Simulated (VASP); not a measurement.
# BP2 in VASP: notebook

Runs on BP2. Level: PBE. Tasks: relaxation of cell and atoms, single point.

Everything below comes from runs of VASP 6.6.1. Logs are shortened: lines on timing, memory, paths and dates and some standing lists are left out, and cuts for length are marked.

## (1) The cell of the first run

The structure is tetragonal, space group I4/mmm (No. 139). The conventional cell has a = 4.296 Å, b = 4.296 Å, c = 5.736 Å, α = 90.00°, β = 90.00°, γ = 90.00°. B (site symmetry 4/mmm) has 8 P at 2.58 Å within 3.4 Å. P (site symmetry -4m2) has 4 B at 2.58 Å and 6 P at 2.87 to 3.04 Å within 3.4 Å.

The cell was generated, and may not be a known phase.

## (2) Relaxation of cell and atoms, PBE

Input file INCAR:

```
SYSTEM = BP2
PREC = Accurate ; ENCUT = 500
EDIFF = 1E-7 ; ISMEAR = 0
SIGMA = 0.2 ; LREAL = .FALSE.
LASPH = .TRUE. ; NELM = 120
ALGO = Normal ; ISIF = 3
LWAVE = .FALSE. ; LCHARG = .FALSE.
GGA = PE ; IBRION = 2
NSW = 36 ; EDIFFG = -0.08
GGA_COMPAT = .FALSE. ; NELMIN = 4
```

Input file KPOINTS:

```
Automatic mesh
0
G
  6 6 6
  0 0 0
```

Input file POSCAR:

```
BP2
1.0
   -2.1481399600      2.1481399600      2.8678711100
    2.1481399600     -2.1481399600      2.8678711100
    2.1481399600      2.1481399600     -2.8678711100
B P
1 2
Direct
    0.0000000000      0.0000000000      0.0000000000
    0.7500000000      0.2500000000      0.5000000000
    0.2500000000      0.7500000000      0.5000000000
```

Potentials or basis: VASP PAW PBE potentials, release 64 (B, P).

Launch:

```bash
> cat potpaw_PBE.64/B/POTCAR potpaw_PBE.64/P/POTCAR > POTCAR
> mpirun -np 1 vasp_std > vasp.out
```

OUTCAR:

```text
SYSTEM = BP2
   PREC = Accurate
   ENCUT = 500
   EDIFF = 1E-7
   ISMEAR = 0
   LREAL = .FALSE.
   LASPH = .TRUE.
   NELM = 120
   ISIF = 3
   GGA = PE
   IBRION = 2
   NSW = 36
   EDIFFG = -0.08
   NELMIN = 4

 ion  position               nearest neighbor table
   1  0.000  0.000  0.000-
   2  0.750  0.250  0.500-   3 2.87   3 2.87
   3  0.250  0.750  0.500-   2 2.87   2 2.87

  LATTYP: Found a body centered tetragonal cell.
 ALAT       =     4.2962799200
 C/A-ratio  =     1.3350485366

  Lattice vectors:

 A1 = (  -2.1481399600,   2.1481399600,   2.8678711100)
 A2 = (   2.1481399600,  -2.1481399600,   2.8678711100)
 A3 = (   2.1481399600,   2.1481399600,  -2.8678711100)

Analysis of symmetry for initial positions (statically):
=====================================================================
 Subroutine PRICEL returns:
 Original cell was already a primitive cell.

 Routine SETGRP: Setting up the symmetry group for a
 body centered tetragonal supercell.

 Subroutine GETGRP returns: Found 16 space group operations
 (whereof 16 operations were pure point group operations)
 out of a pool of 16 trial point group operations.

The static configuration has the point symmetry D_4h.

Analysis of symmetry for dynamics (positions and initial velocities):
=====================================================================
 Subroutine PRICEL returns:
 Original cell was already a primitive cell.

 Routine SETGRP: Setting up the symmetry group for a
 body centered tetragonal supercell.

 Subroutine GETGRP returns: Found 16 space group operations
 (whereof 16 operations were pure point group operations)
 out of a pool of 16 trial point group operations.

The dynamic configuration has the point symmetry D_4h.

 Subroutine INISYM returns: Found 16 space group operations
 (whereof 16 operations are pure point group operations),
 and found     1 'primitive' translations

----------------------------------------------------------------------------------------

                                     Primitive cell

  volume of cell :      52.9352

  direct lattice vectors                    reciprocal lattice vectors
    -2.148139960  2.148139960  2.867871110     0.000000000  0.232759508  0.174345353
     2.148139960 -2.148139960  2.867871110     0.232759508  0.000000000  0.174345353
     2.148139960  2.148139960 -2.867871110     0.232759508  0.232759508  0.000000000

  length of vectors
     4.177761994  4.177761994  4.177761994     0.290814873  0.290814873  0.329171653

  position of ions in fractional coordinates (direct lattice)
     0.000000000  0.000000000  0.000000000
     0.750000000  0.250000000  0.500000000
     0.250000000  0.750000000  0.500000000

  ion indices of the primitive-cell ions
   primitive index   ion index
                 1           1
                 2           2
                 3           3

----------------------------------------------------------------------------------------

 KPOINTS: Automatic mesh

Automatic generation of k-mesh.
 Grid dimensions read from file:
 generate k-points for:    6    6    6

 Generating k-lattice:

  Cartesian coordinates                     Fractional coordinates (reciprocal lattice)
     0.000000000  0.038793251  0.029057559     0.166666667  0.000000000  0.000000000
     0.038793251  0.000000000  0.029057559     0.000000000  0.166666667  0.000000000
     0.038793251  0.038793251  0.000000000     0.000000000  0.000000000  0.166666667

  Length of vectors
     0.048469146  0.048469146  0.054861942

  Shift w.r.t. Gamma in fractional coordinates (k-lattice)
     0.000000000  0.000000000  0.000000000

 Subroutine IBZKPT returns following result:
 ===========================================

 Found     30 irreducible k-points:

 Following reciprocal coordinates:
            Coordinates               Weight
  0.000000  0.000000  0.000000      1.000000
  0.166667 -0.000000  0.000000      8.000000
  0.333333 -0.000000  0.000000      8.000000
  0.500000 -0.000000  0.000000      4.000000
  0.166667  0.166667  0.000000      8.000000
  0.333333  0.166667  0.000000     16.000000
[... 16 lines left out ...]
 -0.333333 -0.333333  0.166667      8.000000
 -0.166667 -0.333333  0.166667      8.000000
 [... further k-points ...]
   k-points           NKPTS =     30   k-points in BZ     NKDIM =     30   number of bands    NBANDS=     10
   number of dos      NEDOS =    301   number of ions     NIONS =      3
   total plane-waves  NPLWV =  27000
   dimension x,y,z NGX =    30 NGY =   30 NGZ =   30
   dimension x,y,z NGXF=    60 NGYF=   60 NGZF=   60
   ions per type =               1   2
   NGX,Y,Z   is equivalent  to a cutoff of  11.94, 11.94, 11.94 a.u.
   NGXF,Y,Z  is equivalent  to a cutoff of  23.88, 23.88, 23.88 a.u.
 SYSTEM =  BP2
   PREC   = accura    normal or accurate (medium, high low for compatibility)
   ISTART =      0    job   : 0-new  1-cont  2-samecut
   ICHARG =      2    charge: 1-file 2-atom 10-const
   ISPIN  =      1    spin polarized calculation?
   LNONCOLLINEAR =      F non collinear calculations
   LSORBIT =      F    spin-orbit coupling
   LASPH  =      T    aspherical Exc in radial PAW
   ENCUT  =  500.0 eV  36.75 Ry    6.06 a.u.   7.62  7.62  7.62*2*pi/ulx,y,z
   NELM   =    120;   NELMIN=  4; NELMDL= -5     # of ELM steps
   EDIFF  = 0.1E-06   stopping-criterion for ELM
   LREAL  =      F    real-space projection
   EDIFFG = -.8E-01   stopping-criterion for IOM
   NSW    =     36    number of steps for IOM
   IBRION =      2    ionic relax: 0-MD 1-quasi-New 2-CG
   NFREE  =      1    steps in history (QN), initial steepest desc. (CG)
   ISIF   =      3    stress and relaxation
   ISYM   =      2    0-nonsym 1-usesym 2-fastsym
   POTIM  = 0.5000    time-step for ionic-motion
   TEBEG  =    0.0;   TEEND  =   0.0 temperature during run
   PSTRESS=    0.0 pullay stress
   NELECT =      13.0000    total number of electrons
   NUPDOWN=      -1.0000    fix difference up-down
   EMIN   =  10.00;   EMAX   =-10.00  energy-range for DOS
   EFERMI =   0.00;   METHOD = LEGACY
   ISMEAR =     0;   SIGMA  =   0.20  broadening in eV -4-tet -1-fermi 0-gaus
   EFERMI_NEDOS =   21; number of points for ismear=-14 and -15
   IALGO  =     38    algorithm
   IMIX   =      4    mixing-type and parameters
     AMIX     =   0.40;   BMIX     =  1.00
     AMIX_MAG =   1.60;   BMIX_MAG =  1.00
  volume/ion in A,a.u.               =      17.65       119.07
  Fermi-wavevector in a.u.,A,eV,Ry     =   1.025198  1.937343 14.300140  1.051031
  Thomas-Fermi vector in A             =   2.159025
   LORBIT       =      0    0 simple, 1 ext, 2 COOP (PROOUT), +10 PAW based schemes
   GGA     = PE    functional components
   LHFCALC =     F    Hartree Fock is set to
   AEXX    =    0.0000 exact exchange contribution
   IVDW    =     0    specifies the selected vdW correction
   LEPSILON=     F    determine dielectric tensor
   LRPA    =     F    only Hartree local field effects (RPA)
 conjugate gradient relaxation of ions
 non-spin polarized calculation
 Gauss-broadening in eV      SIGMA  =   0.20
  energy-cutoff  :      500.00
  volume of cell :       52.94
 maximum number of plane-waves:      1357
   NGX = 15   NGY = 15   NGZ = 15

--------------------------------------- Ionic step        1  -------------------------------------------

 number of electron      13.0000003 magnetization

 Free energy of the ion-electron system (eV)
  ---------------------------------------------------
  ext. energy  EPLUGINS =         0.00000000
  ---------------------------------------------------
  free energy    TOTEN  =       -13.21216510 eV

  energy without entropy =      -13.18339267  energy(sigma->0) =      -13.19777889

 E-fermi :   5.0644     XC(G=0):  -9.8518

 val. band max:        5.0045735899   @ k =   0.5000   0.1667   0.0000
 cond. band min:       5.0730149192   @ k =   0.5000   0.5000   0.1667
 fundamental gap:      0.0684413293
 Fermi energy:         5.0644179348

 k-point     1 :       0.0000    0.0000    0.0000
  band No.  band energies     occupation
      1      -8.4017      2.00000
      2      -1.6616      2.00000
      3       2.2390      2.00000
      4       2.9480      2.00000
      5       2.9480      2.00000
      6       3.6687      2.00000
      7       3.7684      2.00000
      8       3.7684      2.00000
      9       4.3896      2.00000
     10       7.6025      0.00000
[... 287 lines left out ...]
 k-point    24 :      -0.1667   -0.3333    0.1667
  band No.  band energies     occupation
      1      -7.2759      2.00000
      2      -3.7170      2.00000
      3      -0.0101      2.00000
      4       1.0636      2.00000
      5       1.7054      2.00000
      6       4.2161      2.00000
      7       5.1722      0.44599
      8       5.2928      0.10627
      9       5.7981      0.00000
     10       8.2361      0.00000

 [... further k-points ...]

------------------------ aborting loop because EDIFF is reached ----------------------------------------

  FORCE on cell =-STRESS in cart. coord.  units (eV):
  Direction    XX          YY          ZZ          XY          YZ          ZX
  --------------------------------------------------------------------------------------
  -------------------------------------------------------------------------------------
  Total       -6.0800450     -6.0800450     -6.0350929      0.0000000     -0.0000000      0.0000000
  in kB     -184.0232125   -184.0232125   -182.6626596      0.0000000     -0.0000000      0.0000000
  external PRESSURE =    -183.5696949 kB  Pullay stress =       0.0000000 kB
[... 170 lines left out ...]
  energy  without entropy=      -14.3936229037  energy(sigma->0) =      -14.40456492

--------------------------------------- Ionic step        6  -------------------------------------------

 number of electron      13.0000001 magnetization

 Free energy of the ion-electron system (eV)
  ---------------------------------------------------
  ext. energy  EPLUGINS =         0.00000000
  ---------------------------------------------------
  free energy    TOTEN  =       -14.41753897 eV

  energy without entropy =      -14.39545070  energy(sigma->0) =      -14.40649483

 E-fermi :   9.1874     XC(G=0): -11.3715

 val. band max:        9.1454090553   @ k =   0.5000   0.5000   0.1667
 cond. band min:       9.2004734372   @ k =  -0.1667  -0.1667   0.1667
 fundamental gap:      0.0550643820
 Fermi energy:         9.1874260295

 k-point     1 :       0.0000    0.0000    0.0000
  band No.  band energies     occupation
      1      -7.4195      2.00000
      2       4.4077      2.00000
      3       5.6080      2.00000
      4       6.1226      2.00000
      5       6.1226      2.00000
      6       6.8778      2.00000
      7       6.8778      2.00000
      8       7.2621      2.00000
      9      10.1696      0.00000
     10      12.2366      0.00000
[... 287 lines left out ...]
 k-point    24 :      -0.1667   -0.3333    0.1667
  band No.  band energies     occupation
      1      -5.9356      2.00000
      2      -0.1861      2.00000
      3       3.1386      2.00000
      4       3.4072      2.00000
      5       4.6804      2.00000
      6       8.7636      1.99727
      7       9.2022      0.91703
      8       9.4312      0.08472
      9      10.6984      0.00000
     10      13.9647      0.00000

 [... further k-points ...]

------------------------ aborting loop because EDIFF is reached ----------------------------------------

  FORCE on cell =-STRESS in cart. coord.  units (eV):
  Direction    XX          YY          ZZ          XY          YZ          ZX
  --------------------------------------------------------------------------------------
  -------------------------------------------------------------------------------------
  Total        0.1114832      0.1114832      0.2127964      0.0000000      0.0000000      0.0000000
  in kB        4.8251132      4.8251132      9.2100553      0.0000000      0.0000000      0.0000000
  external PRESSURE =       6.2867606 kB  Pullay stress =       0.0000000 kB
[... 18 lines left out ...]
  FREE ENERGIE OF THE ION-ELECTRON SYSTEM (eV)
  ---------------------------------------------------
  free  energy   TOTEN  =       -14.4175389716 eV

  energy  without entropy=      -14.3954506952  energy(sigma->0) =      -14.40649483

 reached required accuracy - stopping structural energy minimisation
```

Wall time 52 s (1 thread of Intel Xeon 8481C, shared host); peak memory 0.17 GiB.

What came out:

| Quantity | Value |
| --- | --- |
| Free energy | -14.4175 eV |
| Relaxed volume | 12.34 Å³/atom |
| Relaxed cell | a = 3.721 Å, b = 3.721 Å, c = 3.721 Å, α = 118.90°, β = 118.90°, γ = 91.91° |
| Space group after relaxing (to 0.1 Å) | I4/mmm (No. 139) |
| Energy gained by relaxing | 401.8 meV/atom |
| Ionic steps | 6 |
| Pressure after relaxing | 0.6 GPa |
| Band gap on the k mesh | zero (an odd number of electrons rules out a gap without spin polarisation) |

Stress tensor (GPa, compression positive):
```
0.48 0.00 0.00
0.00 0.48 0.00
0.00 0.00 0.92
```

The path:
| step | energy change (eV) | largest force (eV/Å) | pressure (GPa) | volume (Å³) |
| --- | --- | --- | --- | --- |
| 1 | 0.0000 | 0.0000 | -18.36 | 52.94 |
| 2 | -1.1773 | 0.0000 | -4.22 | 38.91 |
| 3 | -1.1996 | 0.0000 | -0.29 | 37.37 |
| 4 | -1.1995 | 0.0000 | 0.47 | 37.09 |
| 5 | -1.2033 | 0.0000 | 0.56 | 37.06 |
| 6 | -1.2054 | 0.0000 | 0.63 | 37.02 |

Final structure:
```yaml
crystal:
  lattice:
    - [-1.89134, 1.89134, 2.58710]
    - [1.89134, -1.89134, 2.58710]
    - [1.89134, 1.89134, -2.58710]
  atoms:
    - { symbol: B, position: [0.00000, 0.00000, 0.00000] }
    - { symbol: P, position: [0.75000, 0.25000, 0.50000] }
    - { symbol: P, position: [0.25000, 0.75000, 0.50000] }
```

Caveat: the volume moved by over 15 % at a fixed basis, so the end points are rough; an odd number of electrons without spin polarisation forces a metal; a magnetic or distorted state may lie lower.

## (3) Single point, PBE

Input file INCAR:

```
  ALGO = Normal
  EDIFF = 1E-6
  ENCUT = 500
  GGA = PE
  GGA_COMPAT = F
  ISIF = 2
  ISMEAR = 0
  LASPH = T
  LCHARG = F
  LREAL = F
  LWAVE = F
  NBANDS = 22
  NELM = 120
  PREC = Accurate
  SIGMA = 0.2
```

Input file KPOINTS:

```
k-points
0
Gamma
  4 4 4
```

Input file POSCAR:

```
BP2
1.0
   -2.9632740167      2.9632740167      2.9327452535
    2.9632740167     -2.9632740167      2.9327452535
    2.9632740167      2.9632740167     -2.9327452535
B P
2 4
Direct
    0.5352135243      0.0352135243      0.5000000000
    0.0352135243      0.5352135243      0.5000000000
    0.2852467203      1.0047024306      0.7194557103
    0.2852467203      0.5657910101      0.2805442897
    1.0047024306      0.2852467203      0.7194557103
    0.5657910101      0.2852467203      0.2805442897
```

Potentials or basis: VASP PAW PBE potentials, release 64 (B, P).

Launch:

```bash
> cat potpaw_PBE.64/B/POTCAR potpaw_PBE.64/P/POTCAR > POTCAR
> mpirun -np 1 vasp_std > vasp.out
```

Wall time 19 s (1 thread of Intel Xeon 8481C, shared host); peak memory 0.23 GiB.

The run converged. Its results:

* Free energy: -34.3405 eV
* Pressure: 0.0 GPa
* Largest force: 0.004 eV/Å
* Band gap on the k mesh: zero (bands 13 and 14 overlap by 2.24 eV)

Forces on the atoms (eV/Å):
```
B    0.000  0.000  0.004
B    0.000  0.000  0.004
P    0.001  0.000 -0.002
P   -0.001  0.000 -0.002
P    0.000  0.001 -0.002
P    0.000 -0.001 -0.002
```

Stress tensor (GPa, compression positive):
```
 0.18  0.00  0.00
 0.00  0.18  0.00
 0.00  0.00 -0.45
```

Levels at points of the mesh, in eV from the Fermi level:
| k point | band 10 | band 11 | band 12 | band 13 | band 14 | band 15 | band 16 | band 17 |
| --- | --- | --- | --- | --- | --- | --- | --- | --- |
| (0.00, 0.00, 0.00) | -4.50 | -4.50 | -4.25 | 0.54 | 0.72 | 1.18 | 1.18 | 2.19 |
| (0.50, 0.00, 0.00) | -4.52 | -3.31 | -2.41 | -0.17 | 1.51 | 1.64 | 1.67 | 1.89 |
| (0.50, 0.50, 0.00) | -3.51 | -3.36 | -3.32 | -0.73 | 1.06 | 1.50 | 1.85 | 2.86 |
| (0.50, 0.50, 0.50) | -2.82 | -1.71 | -1.71 | -1.30 | -1.30 | 0.34 | 1.27 | 2.06 |

Caveat: the k points lie up to 0.38 Å⁻¹ apart, too coarse for converged energies and pressures of a metal.

The gap in the log of VASP goes by the Fermi energy; the results here count the filled bands.